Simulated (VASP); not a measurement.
# WS2 in VASP: further runs

WS2 is run at these levels: PBE, r2SCAN; tasks: single point.

Everything below comes from runs of VASP 6.6.1. Logs are shortened: lines on timing, memory, paths and dates and some standing lists are left out, and cuts for length are marked.

### 1 The cell of the first run

The cell holds a slab with vacuum, 3 atoms: a = 3.021 Å, b = 3.021 Å, c = 30.833 Å, α = 90.00°, β = 90.00°, γ = 120.00°.

### 2 Single point, PBE (strain -5.0%)

File INCAR:

```
  ALGO = Normal
  DIPOL = 0.5 0.5 0.292
  EDIFF = 1E-6
  ENCUT = 520
  GGA = PE
  IDIPOL = 3
  ISIF = 2
  ISMEAR = -1
  LASPH = True
  LCHARG = False
  LDIPOL = True
  LREAL = False
  LWAVE = False
  NBANDS = 20
  NELM = 60
  PREC = Accurate
  SIGMA = 0.02
```

File KPOINTS:

```
k-points
0
Gamma
  12 12 1
```

File POSCAR:

```
WS2
1.0
    3.0212968337      0.0000000000      0.0000000000
   -1.5106484168      2.6165198104      0.0000000000
    0.0000000000      0.0000000000     30.8325707176
W S
1 2
Direct
    0.3333333333      0.6666666667      0.2918991116
    0.6666666667      0.3333333333      0.3443367190
    0.6666666667      0.3333333333      0.2394615041
```

Potentials or basis: VASP PAW PBE potentials, release 64 (W_sv, S).

The run is started by

```bash
cat potpaw_PBE.64/W_sv/POTCAR potpaw_PBE.64/S/POTCAR > POTCAR
mpirun -np 1 vasp_std > vasp.out
```

OUTCAR:

```text
EDIFF = 1E-6
   ENCUT = 520
   GGA = PE
   ISIF = 2
   ISMEAR = -1
   LASPH = True
   LREAL = False
   NELM = 60
   PREC = Accurate

 ion  position               nearest neighbor table
   1  0.333  0.667  0.292-   2 2.38   2 2.38   2 2.38   3 2.38   3 2.38   3 2.38
   2  0.667  0.333  0.344-   1 2.38   1 2.38   1 2.38
   3  0.667  0.333  0.239-   1 2.38   1 2.38   1 2.38

  LATTYP: Found a hexagonal cell.
 ALAT       =     3.0212968337
 C/A-ratio  =    10.2050782875

  Lattice vectors:

 A1 = (   3.0212968337,   0.0000000000,   0.0000000000)
 A2 = (  -1.5106484168,   2.6165198104,   0.0000000000)
 A3 = (   0.0000000000,   0.0000000000,  30.8325707176)

Analysis of symmetry for initial positions (statically):
=====================================================================
 Subroutine PRICEL returns:
 Original cell was already a primitive cell.

 Routine SETGRP: Setting up the symmetry group for a
 hexagonal supercell.

 Subroutine GETGRP returns: Found 12 space group operations
 (whereof  6 operations were pure point group operations)
 out of a pool of 24 trial point group operations.

The static configuration has the point symmetry C_3v.
 The point group associated with its full space group is D_3h.

Analysis of symmetry for dynamics (positions and initial velocities):
=====================================================================
 Subroutine PRICEL returns:
 Original cell was already a primitive cell.

 Routine SETGRP: Setting up the symmetry group for a
 hexagonal supercell.

 Subroutine GETGRP returns: Found 12 space group operations
 (whereof  6 operations were pure point group operations)
 out of a pool of 24 trial point group operations.

The dynamic configuration has the point symmetry C_3v.
 The point group associated with its full space group is D_3h.

 Subroutine INISYM returns: Found 12 space group operations
 (whereof  6 operations are pure point group operations),
 and found     1 'primitive' translations

----------------------------------------------------------------------------------------

                                     Primitive cell

  volume of cell :     243.7402

  direct lattice vectors                    reciprocal lattice vectors
     3.021296834  0.000000000  0.000000000     0.330983698  0.191093527  0.000000000
    -1.510648417  2.616519810  0.000000000     0.000000000  0.382187055  0.000000000
     0.000000000  0.000000000 30.832570718     0.000000000  0.000000000  0.032433235

  length of vectors
     3.021296834  3.021296834 30.832570718     0.382187055  0.382187055  0.032433235

  position of ions in fractional coordinates (direct lattice)
     0.333333333  0.666666667  0.291899112
     0.666666667  0.333333333  0.344336719
     0.666666667  0.333333333  0.239461504

  ion indices of the primitive-cell ions
   primitive index   ion index
                 1           1
                 2           2
                 3           3

----------------------------------------------------------------------------------------

 KPOINTS: k-points

Automatic generation of k-mesh.
 Grid dimensions read from file:
 generate k-points for:   12   12    1

 Generating k-lattice:

  Cartesian coordinates                     Fractional coordinates (reciprocal lattice)
     0.027581975  0.015924461  0.000000000     0.083333333  0.000000000  0.000000000
     0.000000000  0.031848921  0.000000000     0.000000000  0.083333333  0.000000000
     0.000000000  0.000000000  0.032433235     0.000000000  0.000000000  1.000000000

  Length of vectors
     0.031848921  0.031848921  0.032433235

  Shift w.r.t. Gamma in fractional coordinates (k-lattice)
     0.000000000  0.000000000  0.000000000

 Subroutine IBZKPT returns following result:
 ===========================================

 Found     19 irreducible k-points:

 Following reciprocal coordinates:
            Coordinates               Weight
  0.000000  0.000000  0.000000      1.000000
  0.083333  0.000000  0.000000      6.000000
  0.166667  0.000000  0.000000      6.000000
  0.250000  0.000000  0.000000      6.000000
  0.333333  0.000000  0.000000      6.000000
  0.416667  0.000000  0.000000      6.000000
[... 11 lines left out ...]
  0.333333  0.250000  0.000000     12.000000
  0.333333  0.333333  0.000000      2.000000
   k-points           NKPTS =     19   k-points in BZ     NKDIM =     19   number of bands    NBANDS=     20
   number of dos      NEDOS =    301   number of ions     NIONS =      3
   total plane-waves  NPLWV = 138240
   dimension x,y,z NGX =    24 NGY =   24 NGZ =  240
   dimension x,y,z NGXF=    48 NGYF=   48 NGZF=  480
   ions per type =               1   2
   NGX,Y,Z   is equivalent  to a cutoff of  13.21, 13.21, 12.94 a.u.
   NGXF,Y,Z  is equivalent  to a cutoff of  26.41, 26.41, 25.88 a.u.
 SYSTEM =  unknown system
   PREC   = accura    normal or accurate (medium, high low for compatibility)
   ISTART =      0    job   : 0-new  1-cont  2-samecut
   ICHARG =      2    charge: 1-file 2-atom 10-const
   ISPIN  =      1    spin polarized calculation?
   LNONCOLLINEAR =      F non collinear calculations
   LSORBIT =      F    spin-orbit coupling
   LASPH  =      T    aspherical Exc in radial PAW
   ENCUT  =  520.0 eV  38.22 Ry    6.18 a.u.   5.62  5.62 57.33*2*pi/ulx,y,z
   NELM   =     60;   NELMIN=  2; NELMDL= -5     # of ELM steps
   EDIFF  = 0.1E-05   stopping-criterion for ELM
   LREAL  =      F    real-space projection
   EDIFFG = 0.1E-04   stopping-criterion for IOM
   NSW    =      0    number of steps for IOM
   IBRION =     -1    ionic relax: 0-MD 1-quasi-New 2-CG
   NFREE  =      0    steps in history (QN), initial steepest desc. (CG)
   ISIF   =      2    stress and relaxation
   ISYM   =      2    0-nonsym 1-usesym 2-fastsym
   POTIM  = 0.5000    time-step for ionic-motion
   TEBEG  =    0.0;   TEEND  =   0.0 temperature during run
   PSTRESS=    0.0 pullay stress
   NELECT =      26.0000    total number of electrons
   NUPDOWN=      -1.0000    fix difference up-down
   EMIN   =  10.00;   EMAX   =-10.00  energy-range for DOS
   EFERMI =   0.00;   METHOD = LEGACY
   ISMEAR =    -1;   SIGMA  =   0.02  broadening in eV -4-tet -1-fermi 0-gaus
   EFERMI_NEDOS =   21; number of points for ismear=-14 and -15
   IALGO  =     38    algorithm
   IMIX   =      4    mixing-type and parameters
     AMIX     =   0.40;   BMIX     =  1.00
     AMIX_MAG =   1.60;   BMIX_MAG =  1.00
  volume/ion in A,a.u.               =      81.25       548.28
  Fermi-wavevector in a.u.,A,eV,Ry     =   0.776408  1.467199  8.201728  0.602810
  Thomas-Fermi vector in A             =   1.878880
   LORBIT       =      0    0 simple, 1 ext, 2 COOP (PROOUT), +10 PAW based schemes
   GGA     = PE    functional components
[... 5 lines left out ...]
 non-spin polarized calculation
  energy-cutoff  :      520.00
  volume of cell :      243.74
 maximum number of plane-waves:      6655
 NGX is ok and might be reduce to    24
   NGX = 11   NGY = 11   NGZ =115

 dipolmoment           0.000000      0.000000     -0.000001 electrons x Angstroem

 number of electron      26.0000000 magnetization

 dipolmoment           0.000000      0.000000      0.000001 electrons x Angstroem

 Free energy of the ion-electron system (eV)
  ---------------------------------------------------
  ext. energy  EPLUGINS =         0.00000000
  ---------------------------------------------------
  free energy    TOTEN  =       -23.37235772 eV

  energy without entropy =      -23.37235772  energy(sigma->0) =      -23.37235772

 E-fermi :  -2.3286     XC(G=0):  -2.6622

 val. band max:       -2.8099653188   @ k =   0.3333   0.3333   0.0000
 cond. band min:      -1.0532609130   @ k =   0.1667   0.1667   0.0000
 fundamental gap:      1.7567044058
 Fermi energy:        -2.3285821514

 k-point     1 :       0.0000    0.0000    0.0000
  band No.  band energies     occupation
      1     -76.6227      2.00000
      2     -40.9963      2.00000
      3     -40.6380      2.00000
      4     -40.6380      2.00000
      5     -18.1149      2.00000
      6     -16.5030      2.00000
[... 12 lines left out ...]
     19       2.2838      0.00000
     20       2.7369      0.00000

 k-point     2 :       0.0833    0.0000    0.0000
  band No.  band energies     occupation
      1     -76.6203      2.00000
      2     -40.9892      2.00000
      3     -40.6771      2.00000
      4     -40.6469      2.00000
      5     -17.9763      2.00000
      6     -16.4442      2.00000
[... 12 lines left out ...]
     19       2.4430      0.00000
     20       2.8948      0.00000

 k-point     3 :       0.1667    0.0000    0.0000
  band No.  band energies     occupation
      1     -76.6139      2.00000
      2     -40.9696      2.00000
      3     -40.7828      2.00000
      4     -40.6712      2.00000
      5     -17.5800      2.00000
      6     -16.2757      2.00000
[... 12 lines left out ...]
     19       2.9034      0.00000
     20       3.3522      0.00000

 k-point     4 :       0.2500    0.0000    0.0000
  band No.  band energies     occupation
      1     -76.6052      2.00000
      2     -40.9427      2.00000
      3     -40.9245      2.00000
      4     -40.7042      2.00000
      5     -16.9832      2.00000
      6     -16.0244      2.00000
[... 314 lines left out ...]
 k-point    18 :       0.3333    0.2500    0.0000
  band No.  band energies     occupation
      1     -76.5845      2.00000
      2     -41.1015      2.00000
      3     -40.9354      2.00000
      4     -40.8787      2.00000
      5     -15.2230      2.00000
      6     -15.1036      2.00000
[... 12 lines left out ...]
     19       5.3009      0.00000
     20       6.4528      0.00000

 k-point    19 :       0.3333    0.3333    0.0000
  band No.  band energies     occupation
      1     -76.5833      2.00000
      2     -41.0535      2.00000
      3     -41.0072      2.00000
      4     -40.8750      2.00000
      5     -15.1563      2.00000
      6     -14.9718      2.00000
[... 12 lines left out ...]
     19       4.8486      0.00000
     20       6.5928      0.00000

------------------------ aborting loop because EDIFF is reached ----------------------------------------

 vacuum level on the upper side and lower side of the slab       (xc-potential included)        -0.008        -0.008

  FORCE on cell =-STRESS in cart. coord.  units (eV):
  Direction    XX          YY          ZZ          XY          YZ          ZX
  --------------------------------------------------------------------------------------
  -------------------------------------------------------------------------------------
  Total        6.0777563      6.0777563      1.1108087      0.0000000      0.0000000      0.0000000
  in kB       39.9509130     39.9509130      7.3016784      0.0000000      0.0000000      0.0000000
  external PRESSURE =      29.0678348 kB  Pullay stress =       0.0000000 kB

 VOLUME and BASIS-vectors are now :
 -----------------------------------------------------------------------------
  energy-cutoff  :      520.00
  volume of cell :      243.74
      direct lattice vectors                 reciprocal lattice vectors
     3.021296834  0.000000000  0.000000000     0.330983698  0.191093527  0.000000000
    -1.510648417  2.616519810  0.000000000     0.000000000  0.382187055  0.000000000
     0.000000000  0.000000000 30.832570718     0.000000000  0.000000000  0.032433235

 POSITION                                       TOTAL-FORCE (eV/Angst)
 -----------------------------------------------------------------------------------
     -0.00000      1.74435      9.00000         0.000000      0.000000     -0.000000
      1.51065      0.87217     10.61679        -0.000000      0.000000      0.352364
      1.51065      0.87217      7.38321        -0.000000      0.000000     -0.352364
 -----------------------------------------------------------------------------------
    total drift:                                0.000000     -0.000000      0.000002

  FREE ENERGIE OF THE ION-ELECTRON SYSTEM (eV)
  ---------------------------------------------------
  free  energy   TOTEN  =       -23.3723577219 eV

  energy  without entropy=      -23.3723577219  energy(sigma->0) =      -23.37235772

 vacuum level on the upper side and lower side of the slab         2.681         2.681
```

Wall time 1.8 min (1 thread of Intel Xeon Platinum 8559C (Emerald Rapids), shared host); peak memory 0.4 GiB.

Results:

- Free energy: -23.3724 eV
- Largest force: 0.352 eV/Å
- Band gap on the k mesh: 1.76 eV (least direct gap 2.63 eV)

Forces on the atoms (eV/Å):
```
W    0.000  0.000  0.000
S    0.000  0.000  0.352
S    0.000  0.000 -0.352
```

Caveat: the cell differs from its parent crystal (strain -5.0%); spin-orbit coupling is left out, which moves the levels of the heavy elements.

### 3 Single point, PBE (strain -2.0%)

File INCAR:

```
PREC     = Accurate       # precision mode
ENCUT    = 520            # plane-wave cutoff, eV
EDIFF    = 1E-7           # SCF threshold, eV
ISMEAR   = -1             # smearing method
SIGMA    = 0.02           # smearing width, eV
LREAL    = F              # projectors in reciprocal space
LASPH    = T              # aspherical terms in the spheres
NELM     = 60             # most SCF steps
ALGO     = Normal         # electronic algorithm
ISIF     = 2              # what is computed and relaxed
LWAVE    = F              # write WAVECAR
LCHARG   = F              # write CHGCAR
LDIPOL   = T            
IDIPOL   = 3            
DIPOL    = 0.5 0.5 0.292
GGA      = PE             # functional
NBANDS   = 20             # bands
```

File KPOINTS:

```
Automatic mesh
0
Gamma
  12 12 1
```

File POSCAR:

```
WS2
1.0
    3.1167062074      0.0000000000      0.0000000000
   -1.5583531037      2.6991467517      0.0000000000
    0.0000000000      0.0000000000     30.8325707176
W S
1 2
Direct
    0.3333333333      0.6666666667      0.2918991116
    0.6666666667      0.3333333333      0.3431911602
    0.6666666667      0.3333333333      0.2406070629
```

Potentials or basis: VASP PAW PBE potentials, release 64 (W_sv, S).

The run is started by

```bash
cat potpaw_PBE.64/W_sv/POTCAR potpaw_PBE.64/S/POTCAR > POTCAR
mpirun -np 1 vasp_std > vasp.out
```

It took 1.9 min on 1 thread of Intel Xeon Platinum 8559C (Emerald Rapids), shared host; peak memory 0.4 GiB.

Results (log left out):

```
Free energy            : -23.6185 eV
Largest force          : 0.315 eV/Å
Band gap on the k mesh : 1.96 eV (least direct gap 2.10 eV)
```

Forces on the atoms (eV/Å):
```
W    0.000  0.000  0.000
S    0.000  0.000  0.315
S    0.000  0.000 -0.315
```

Levels at points of the mesh, in eV from the valence-band top:
| k point | band 11 | band 12 | band 13 | band 14 | band 15 | band 16 |
| --- | --- | --- | --- | --- | --- | --- |
| (0.00, 0.00, 0.00) | -1.49 | -1.49 | -0.28 | 3.05 | 3.05 | 3.16 |
| (0.50, 0.00, 0.00) | -2.33 | -1.13 | -1.00 | 3.15 | 3.48 | 4.10 |

Caveat: the cell differs from its parent crystal (strain -2.0%); spin-orbit coupling is left out, which moves the levels of the heavy elements.

### 4 Single point, PBE

This run uses another cell than the first one.

File INCAR:

```
SYSTEM = WS2
ALGO = Normal
DIPOL = 0.5 0.5 0.292
EDIFF = 1E-7
ENCUT = 520
GGA = PE
IDIPOL = 3
ISIF = 2
ISMEAR = -1
LASPH = .True.
LCHARG = .False.
LDIPOL = .True.
LREAL = .False.
LWAVE = .False.
NBANDS = 20
NELM = 60
PREC = Accurate
SIGMA = 0.02
```

File KPOINTS:

```
k-points
0
Gamma
  12 12 1
  0 0 0
```

File POSCAR:

```
WS2
1.0
    3.1803124565      0.0000000000      0.0000000000
   -1.5901562283      2.7542313793      0.0000000000
    0.0000000000      0.0000000000     30.8325707176
W S
1 2
Direct
    0.3333333333      0.6666666667      0.2918991116
    0.6666666667      0.3333333333      0.3424814063
    0.6666666667      0.3333333333      0.2413168168
```

The run is started by

```bash
cat potpaw_PBE.64/W_sv/POTCAR potpaw_PBE.64/S/POTCAR > POTCAR
mpirun -np 1 vasp_std > vasp.out
```

It took 2 min on 1 thread of Intel Xeon Platinum 8559C (Emerald Rapids), shared host; peak memory 0.4 GiB.

The run converged. Its results:

| Property | Result |
| --- | --- |
| Free energy | -23.6692 eV |
| Largest force | 0.284 eV/Å |
| Band gap on the k mesh | 1.81 eV |

Forces in eV/Å, atoms in the order of the input:
```
W    0.000  0.000  0.000
S    0.000  0.000  0.284
S    0.000  0.000 -0.284
```

Levels at points of the mesh, in eV from the valence-band top:
| k point | band 9 | band 10 | band 11 | band 12 | band 13 | band 14 | band 15 | band 16 | band 17 | band 18 |
| --- | --- | --- | --- | --- | --- | --- | --- | --- | --- | --- |
| (0.00, 0.00, 0.00) | -2.90 | -2.09 | -1.65 | -1.65 | -0.01 | 2.90 | 2.90 | 3.08 | 3.08 | 5.00 |
| (0.50, 0.00, 0.00) | -4.44 | -3.44 | -2.12 | -1.29 | -0.92 | 2.86 | 3.33 | 4.09 | 4.78 | 5.13 |

Caveat: spin-orbit coupling is left out, which moves the levels of the heavy elements.

### 5 Single point, r2SCAN (strain -5.0%)

File POSCAR:

```
WS2
1.0
    3.0212968337      0.0000000000      0.0000000000
   -1.5106484168      2.6165198104      0.0000000000
    0.0000000000      0.0000000000     30.8325707176
W S
1 2
Direct
    0.3333333333      0.6666666667      0.2918991116
    0.6666666667      0.3333333333      0.3443367190
    0.6666666667      0.3333333333      0.2394615041
```

File INCAR.step1:

```
PREC = Accurate ; ENCUT = 520
ISMEAR = 0 ; SIGMA = 0.01
LREAL = False ; LASPH = True
NELM = 60 ; LDIPOL = True
IDIPOL = 3 ; DIPOL = 0.5 0.5 0.292
NBANDS = 20 ; GGA = PE
ALGO = Normal ; EDIFF = 1E-4
LWAVE = True ; LCHARG = False
```

File INCAR.step2:

```
PREC = Accurate ; ENCUT = 520
EDIFF = 1E-7 ; ISMEAR = 0
SIGMA = 0.01 ; LREAL = False
LASPH = True ; NELM = 60
ALGO = Normal ; ISIF = 2
LWAVE = False ; LCHARG = False
LDIPOL = True ; IDIPOL = 3
DIPOL = 0.5 0.5 0.292 ; METAGGA = R2SCAN
LMIXTAU = True ; NBANDS = 20
ISTART = 1
```

File KPOINTS:

```
regular mesh
0
Gamma
  12 12 1
```

The run is started by

```bash
cat potpaw_PBE.64/W_sv/POTCAR potpaw_PBE.64/S/POTCAR > POTCAR
cp INCAR.step1 INCAR
mpirun -np 1 vasp_std > vasp.out
cp INCAR.step2 INCAR
mpirun -np 1 vasp_std > vasp.out
```

It took 5.8 min on 1 thread of Intel Xeon Platinum 8559C (Emerald Rapids), shared host; peak memory 0.43 GiB.

The run converged. Its results:

```yaml
Free_energy: -69.7383 eV
Largest_force: 0.032 eV/Å
Band_gap_on_the_k_mesh: 1.93 eV (least direct gap 2.78 eV)
```

Forces on the atoms (eV/Å):
```
W    0.000  0.000  0.000
S    0.000  0.000  0.032
S    0.000  0.000 -0.032
```

Levels at points of the mesh, in eV from the valence-band top:
```csv
k point,band 9,band 10,band 11,band 12,band 13,band 14,band 15,band 16,band 17,band 18
"(0.00, 0.00, 0.00)",-2.65,-2.65,-1.21,-1.21,-0.72,3.52,3.52,3.56,3.56,5.61
"(0.50, 0.00, 0.00)",-4.94,-3.43,-2.77,-1.14,-0.91,3.77,3.87,4.46,5.24,6.28
```

Caveat: the cell differs from its parent crystal (strain -5.0%); the PAW data sets were made with another functional, which shifts forces and pressure a little; spin-orbit coupling is left out, which moves the levels of the heavy elements.

### 6 Summary

```csv
level,cell,smearing,gap on the mesh (eV),largest force (eV/Å)
PBE,"a = 3.021, b = 3.021, c = 30.833 Å, angles 90.0, 90.0, 120.0°, 3 atoms, atomic positions A",fermi-dirac 0.02 eV,1.76,0.35
PBE,"a = 3.117, b = 3.117, c = 30.833 Å, angles 90.0, 90.0, 120.0°, 3 atoms, atomic positions B",fermi-dirac 0.02 eV,1.96,0.31
PBE,"a = 3.180, b = 3.180, c = 30.833 Å, angles 90.0, 90.0, 120.0°, 3 atoms, atomic positions C",fermi-dirac 0.02 eV,1.81,0.28
r2SCAN,"a = 3.021, b = 3.021, c = 30.833 Å, angles 90.0, 90.0, 120.0°, 3 atoms, atomic positions A",gaussian 0.01 eV,1.93,0.03
```

Alike in all rows: task single point; potentials or basis VASP PAW PBE potentials, release 64 (W_sv, S); no spin polarisation; k mesh 12 × 12 × 1; cutoff (eV) 520.

Caveats: spin-orbit coupling is left out, which moves the levels of the heavy elements; the PAW data sets were made with another functional, which shifts forces and pressure a little (at least some runs).

Absolute energies hang on the potentials; compare differences alone.
